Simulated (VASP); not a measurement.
# CmSi3 (Pm-3m) in VASP: single point with PBE

Aim: the single point of CmSi3 with PBE.

All numbers are computed with VASP 6.6.1; they aren't measurements. Logs are shortened: lines on timing, memory, paths and dates and some standing lists are left out, and cuts for length are marked.

### Step 1. The cell of the first run

The structure is cubic, space group Pm-3m (No. 221). The conventional cell has a = 4.369 Å, b = 4.369 Å, c = 4.369 Å, α = 90.00°, β = 90.00°, γ = 90.00°. Within 4.1 Å of Cm (site symmetry m-3m) lie 12 Si at 3.09 Å. Within 4.1 Å of Si (site symmetry 4/mmm) lie 4 Cm at 3.09 Å and 8 Si at 3.09 Å.

### Step 2. Single point, PBE, collinear spin

File INCAR:

```
  PREC = Accurate
  ENCUT = 520
  EDIFF = 1E-6
  ISMEAR = 0
  SIGMA = 0.05
  LREAL = False
  LASPH = True
  NELM = 150
  ALGO = Normal
  ISIF = 2
  LWAVE = False
  LCHARG = True
  ISPIN = 2
  MAGMOM = 7 0 0 0
  LORBIT = 11
  LMAXMIX = 6
  GGA = PE
  LELF = True
  LVHAR = True
  NBANDS = 27
```

File KPOINTS:

```
regular mesh
0
Gamma
  8 8 8
```

File POSCAR:

```
CmSi3
1.0
    4.3690318623      0.0000000000      0.0000000000
    0.0000000000      4.3690318623      0.0000000000
    0.0000000000      0.0000000000      4.3690318623
Cm Si
1 3
Direct
    0.0000000000      0.0000000000      0.0000000000
    0.0000000000      0.5000000000      0.5000000000
    0.5000000000      0.5000000000      0.0000000000
    0.5000000000      0.0000000000      0.5000000000
```

Potentials or basis: VASP PAW PBE potentials, release 64 (Cm, Si).

Run with:

```sh
$ cat potpaw_PBE.64/Cm/POTCAR potpaw_PBE.64/Si/POTCAR > POTCAR
$ mpirun -np 1 vasp_std > vasp.out
```

OUTCAR:

```text
PREC = Accurate
   ENCUT = 520
   EDIFF = 1E-6
   ISMEAR = 0
   LREAL = False
   LASPH = True
   NELM = 150
   ISIF = 2
   ISPIN = 2
   LORBIT = 11
   GGA = PE

 ion  position               nearest neighbor table
   1  0.000  0.000  0.000-   2 3.09   3 3.09   4 3.09   2 3.09   4 3.09   2 3.09   3 3.09   2 3.09
                             3 3.09   4 3.09   4 3.09   3 3.09
   2  0.000  0.500  0.500-   1 3.09   3 3.09   4 3.09   1 3.09   3 3.09   1 3.09   4 3.09   1 3.09
                             3 3.09   4 3.09   3 3.09   4 3.09
   3  0.500  0.500  0.000-   1 3.09   2 3.09   4 3.09   2 3.09   4 3.09   1 3.09   4 3.09   4 3.09
                             1 3.09   2 3.09   2 3.09   1 3.09
   4  0.500  0.000  0.500-   1 3.09   2 3.09   3 3.09   1 3.09   3 3.09   2 3.09   3 3.09   3 3.09
                             1 3.09   2 3.09   1 3.09   2 3.09

  LATTYP: Found a simple cubic cell.
 ALAT       =     4.3690318623

  Lattice vectors:

 A1 = (   4.3690318623,   0.0000000000,   0.0000000000)
 A2 = (   0.0000000000,   4.3690318623,   0.0000000000)
 A3 = (   0.0000000000,   0.0000000000,   4.3690318623)

Analysis of symmetry for initial positions (statically):
=====================================================================
 Subroutine PRICEL returns:
 Original cell was already a primitive cell.

 Routine SETGRP: Setting up the symmetry group for a
 simple cubic supercell.

 Subroutine GETGRP returns: Found 48 space group operations
 (whereof 48 operations were pure point group operations)
 out of a pool of 48 trial point group operations.

The static configuration has the point symmetry O_h .

Analysis of symmetry for dynamics (positions and initial velocities):
=====================================================================
 Subroutine PRICEL returns:
 Original cell was already a primitive cell.

 Routine SETGRP: Setting up the symmetry group for a
 simple cubic supercell.

 Subroutine GETGRP returns: Found 48 space group operations
 (whereof 48 operations were pure point group operations)
 out of a pool of 48 trial point group operations.

The dynamic configuration has the point symmetry O_h .

Analysis of structural, dynamic, and magnetic symmetry:
=====================================================================
 Subroutine PRICEL returns:
 Original cell was already a primitive cell.

 Routine SETGRP: Setting up the symmetry group for a
 simple cubic supercell.

 Subroutine GETGRP returns: Found 48 space group operations
 (whereof 48 operations were pure point group operations)
 out of a pool of 48 trial point group operations.

The overall configuration has the point symmetry O_h .

 Subroutine INISYM returns: Found 48 space group operations
 (whereof 48 operations are pure point group operations),
 and found     1 'primitive' translations

----------------------------------------------------------------------------------------

                                     Primitive cell

  volume of cell :      83.3980

  direct lattice vectors                    reciprocal lattice vectors
     4.369031862  0.000000000  0.000000000     0.228883659  0.000000000  0.000000000
     0.000000000  4.369031862  0.000000000     0.000000000  0.228883659  0.000000000
     0.000000000  0.000000000  4.369031862     0.000000000  0.000000000  0.228883659

  length of vectors
     4.369031862  4.369031862  4.369031862     0.228883659  0.228883659  0.228883659

  position of ions in fractional coordinates (direct lattice)
     0.000000000  0.000000000  0.000000000
     0.000000000  0.500000000  0.500000000
     0.500000000  0.500000000  0.000000000
     0.500000000  0.000000000  0.500000000

  ion indices of the primitive-cell ions
   primitive index   ion index
                 1           1
                 2           2
                 3           3
                 4           4

----------------------------------------------------------------------------------------

 KPOINTS: regular mesh

Automatic generation of k-mesh.
 Grid dimensions read from file:
 generate k-points for:    8    8    8

 Generating k-lattice:

  Cartesian coordinates                     Fractional coordinates (reciprocal lattice)
     0.028610457  0.000000000  0.000000000     0.125000000  0.000000000  0.000000000
     0.000000000  0.028610457  0.000000000     0.000000000  0.125000000  0.000000000
     0.000000000  0.000000000  0.028610457     0.000000000  0.000000000  0.125000000

  Length of vectors
     0.028610457  0.028610457  0.028610457

  Shift w.r.t. Gamma in fractional coordinates (k-lattice)
     0.000000000  0.000000000  0.000000000

 Subroutine IBZKPT returns following result:
 ===========================================

 Found     35 irreducible k-points:

 Following reciprocal coordinates:
            Coordinates               Weight
  0.000000  0.000000  0.000000      1.000000
  0.125000  0.000000  0.000000      6.000000
  0.250000  0.000000  0.000000      6.000000
  0.375000  0.000000  0.000000      6.000000
  0.500000  0.000000  0.000000      3.000000
  0.125000  0.125000  0.000000     12.000000
[... 16 lines left out ...]
  0.375000  0.375000  0.125000     24.000000
  0.500000  0.375000  0.125000     24.000000
 [... further k-points ...]
   k-points           NKPTS =     35   k-points in BZ     NKDIM =     35   number of bands    NBANDS=     27
   number of dos      NEDOS =    301   number of ions     NIONS =      4
   total plane-waves  NPLWV =  32768
   dimension x,y,z NGX =    32 NGY =   32 NGZ =   32
   dimension x,y,z NGXF=    64 NGYF=   64 NGZF=   64
   ions per type =               1   3
   NGX,Y,Z   is equivalent  to a cutoff of  12.18, 12.18, 12.18 a.u.
   NGXF,Y,Z  is equivalent  to a cutoff of  24.35, 24.35, 24.35 a.u.
 SYSTEM =  unknown system
   PREC   = accura    normal or accurate (medium, high low for compatibility)
   ISTART =      0    job   : 0-new  1-cont  2-samecut
   ICHARG =      2    charge: 1-file 2-atom 10-const
   ISPIN  =      2    spin polarized calculation?
   LNONCOLLINEAR =      F non collinear calculations
   LSORBIT =      F    spin-orbit coupling
   LASPH  =      T    aspherical Exc in radial PAW
   ENCUT  =  520.0 eV  38.22 Ry    6.18 a.u.   8.12  8.12  8.12*2*pi/ulx,y,z
   NELM   =    150;   NELMIN=  2; NELMDL= -5     # of ELM steps
   EDIFF  = 0.1E-05   stopping-criterion for ELM
   LREAL  =      F    real-space projection
   EDIFFG = 0.1E-04   stopping-criterion for IOM
   NSW    =      0    number of steps for IOM
   IBRION =     -1    ionic relax: 0-MD 1-quasi-New 2-CG
   NFREE  =      0    steps in history (QN), initial steepest desc. (CG)
   ISIF   =      2    stress and relaxation
   ISYM   =      2    0-nonsym 1-usesym 2-fastsym
   POTIM  = 0.5000    time-step for ionic-motion
   TEBEG  =    0.0;   TEEND  =   0.0 temperature during run
   PSTRESS=    0.0 pullay stress
   NELECT =      30.0000    total number of electrons
   NUPDOWN=      -1.0000    fix difference up-down
   EMIN   =  10.00;   EMAX   =-10.00  energy-range for DOS
[... 5 lines left out ...]
     AMIX     =   0.40;   BMIX     =  1.00
     AMIX_MAG =   1.60;   BMIX_MAG =  1.00
  volume/ion in A,a.u.               =      20.85       140.70
  Fermi-wavevector in a.u.,A,eV,Ry     =   1.164296  2.200200 18.443853  1.355585
  Thomas-Fermi vector in A             =   2.300836
   LORBIT       =     11    0 simple, 1 ext, 2 COOP (PROOUT), +10 PAW based schemes
   GGA     = PE    functional components
   LHFCALC =     F    Hartree Fock is set to
   AEXX    =    0.0000 exact exchange contribution
   IVDW    =     0    specifies the selected vdW correction
   LEPSILON=     F    determine dielectric tensor
   LRPA    =     F    only Hartree local field effects (RPA)
 spin polarized calculation
 Gauss-broadening in eV      SIGMA  =   0.05
  energy-cutoff  :      520.00
  volume of cell :       83.40
 maximum number of plane-waves:      2276
   NGX = 17   NGY = 17   NGZ = 17

 number of electron      30.0000001 magnetization       6.3698928

 Free energy of the ion-electron system (eV)
  ---------------------------------------------------
  ext. energy  EPLUGINS =         0.00000000
  ---------------------------------------------------
  free energy    TOTEN  =       -34.37804607 eV

  energy without entropy =      -34.37509385  energy(sigma->0) =      -34.37656996

 E-fermi :   8.1818     XC(G=0): -10.6100

 val. band max:        8.1749335268   @ k =   0.2500   0.2500   0.0000
 cond. band min:       8.1860031445   @ k =   0.1250   0.0000   0.0000
 fundamental gap:      0.0110696177
 Fermi energy:         8.1817883670

 spin component 1

 k-point     1 :       0.0000    0.0000    0.0000
  band No.  band energies     occupation
      1     -43.4221      1.00000
      2     -13.2877      1.00000
      3     -13.2877      1.00000
      4     -13.2877      1.00000
      5      -2.7124      1.00000
      6       2.8689      1.00000
[... 19 lines left out ...]
     26      10.7056      0.00000
     27      13.4509      0.00000

 k-point     2 :       0.1250    0.0000    0.0000
  band No.  band energies     occupation
      1     -43.4220      1.00000
      2     -13.3072      1.00000
      3     -13.2859      1.00000
      4     -13.2859      1.00000
      5      -2.5668      1.00000
      6       2.4465      1.00000
[... 19 lines left out ...]
     26      12.3197      0.00000
     27      12.9774      0.00000

 k-point     3 :       0.2500    0.0000    0.0000
  band No.  band energies     occupation
      1     -43.4217      1.00000
      2     -13.3538      1.00000
      3     -13.2814      1.00000
      4     -13.2814      1.00000
      5      -2.1448      1.00000
      6       1.5015      1.00000
[... 594 lines left out ...]
      1     -43.4203      1.00000
      2     -13.3792      1.00000
      3     -13.3760      1.00000
      4     -13.2833      1.00000
      5      -0.4917      1.00000
      6       1.2205      1.00000
[... 19 lines left out ...]
     26      13.6026      0.00000
     27      14.3523      0.00000

 k-point    24 :       0.5000    0.3750    0.1250
  band No.  band energies     occupation
      1     -43.4202      1.00000
      2     -13.3948      1.00000
      3     -13.3744      1.00000
      4     -13.2813      1.00000
      5      -0.1523      1.00000
      6       0.7699      1.00000
[... 19 lines left out ...]
     26      13.2449      0.00000
     27      15.2383      0.00000

 [... further k-points ...]

 spin component 2

 k-point     1 :       0.0000    0.0000    0.0000
  band No.  band energies     occupation
      1     -39.8563      1.00000
      2     -10.7427      1.00000
      3     -10.7427      1.00000
      4     -10.7427      1.00000
      5      -2.7266      1.00000
      6       2.8686      1.00000
[... 19 lines left out ...]
     26      11.4784      0.00000
     27      13.4545      0.00000

 k-point     2 :       0.1250    0.0000    0.0000
  band No.  band energies     occupation
      1     -39.8561      1.00000
      2     -10.7738      1.00000
      3     -10.7398      1.00000
      4     -10.7398      1.00000
      5      -2.5736      1.00000
      6       2.4535      1.00000
[... 19 lines left out ...]
     26      12.8068      0.00000
     27      13.0251      0.00000

 k-point     3 :       0.2500    0.0000    0.0000
  band No.  band energies     occupation
      1     -39.8556      1.00000
      2     -10.8471      1.00000
      3     -10.7326      1.00000
      4     -10.7326      1.00000
      5      -2.1346      1.00000
      6       1.5212      1.00000
[... 594 lines left out ...]
      1     -39.8537      1.00000
      2     -10.8819      1.00000
      3     -10.8750      1.00000
      4     -10.7343      1.00000
      5      -0.4831      1.00000
      6       1.2437      1.00000
[... 19 lines left out ...]
     26      14.1987      0.00000
     27      15.0461      0.00000

 k-point    24 :       0.5000    0.3750    0.1250
  band No.  band energies     occupation
      1     -39.8535      1.00000
      2     -10.9041      1.00000
      3     -10.8726      1.00000
      4     -10.7310      1.00000
      5      -0.1673      1.00000
      6       0.8056      1.00000
[... 19 lines left out ...]
     26      13.9181      0.00000
     27      15.8590      0.00000

 [... further k-points ...]

------------------------ aborting loop because EDIFF is reached ----------------------------------------

  FORCE on cell =-STRESS in cart. coord.  units (eV):
  Direction    XX          YY          ZZ          XY          YZ          ZX
  --------------------------------------------------------------------------------------
  -------------------------------------------------------------------------------------
  Total       -5.8308819     -5.8308819     -5.8308819      0.0000000      0.0000000     -0.0000000
  in kB     -112.0183548   -112.0183548   -112.0183548      0.0000000      0.0000000     -0.0000000
  external PRESSURE =    -112.0183548 kB  Pullay stress =       0.0000000 kB

 VOLUME and BASIS-vectors are now :
 -----------------------------------------------------------------------------
  energy-cutoff  :      520.00
  volume of cell :       83.40
      direct lattice vectors                 reciprocal lattice vectors
     4.369031862  0.000000000  0.000000000     0.228883659  0.000000000  0.000000000
     0.000000000  4.369031862  0.000000000     0.000000000  0.228883659  0.000000000
     0.000000000  0.000000000  4.369031862     0.000000000  0.000000000  0.228883659

 POSITION                                       TOTAL-FORCE (eV/Angst)
 -----------------------------------------------------------------------------------
      0.00000      0.00000      0.00000         0.000000      0.000000      0.000000
      0.00000      2.18452      2.18452         0.000000      0.000000      0.000000
      2.18452      2.18452      0.00000         0.000000      0.000000      0.000000
      2.18452      0.00000      2.18452         0.000000      0.000000      0.000000
 -----------------------------------------------------------------------------------
    total drift:                               -0.000000      0.000000     -0.000000

  FREE ENERGIE OF THE ION-ELECTRON SYSTEM (eV)
  ---------------------------------------------------
  free  energy   TOTEN  =       -34.3780460695 eV

  energy  without entropy=      -34.3750938542  energy(sigma->0) =      -34.37656996

 total charge

# of ion       s       p       d       f       tot
--------------------------------------------------
    1        2.149   6.229   0.805   7.050  16.233
    2        0.839   0.689   0.000   0.000   1.528
    3        0.839   0.689   0.000   0.000   1.528
    4        0.839   0.689   0.000   0.000   1.528
--------------------------------------------------
tot          4.665   8.296   0.805   7.050  20.816

 magnetization (x)

# of ion       s       p       d       f       tot
--------------------------------------------------
    1        0.022  -0.104   0.114   6.431   6.462
    2       -0.007  -0.037   0.000   0.000  -0.044
    3       -0.007  -0.037   0.000   0.000  -0.044
    4       -0.007  -0.037   0.000   0.000  -0.044
--------------------------------------------------
tot          0.001  -0.217   0.114   6.431   6.329
```

Run time: 3.8 min. Hardware: 1 thread of Intel Xeon Platinum 8488C (Sapphire Rapids), shared host; peak memory 0.3 GiB.

Results:

```yaml
Free_energy: -34.3780 eV
Pressure: -11.2 GPa
Net_moment: 6.37 μB per cell
Site_moments: Cm +6.46; Si -0.04 μB
Valence_electrons_inside_the_program's_atomic_spheres: Cm 16.23; Si 1.53
```

Caveat: the magnetic or orbital state may not be the lowest; the cell stands under tension; spin-orbit coupling is left out, which moves the levels of the heavy elements.
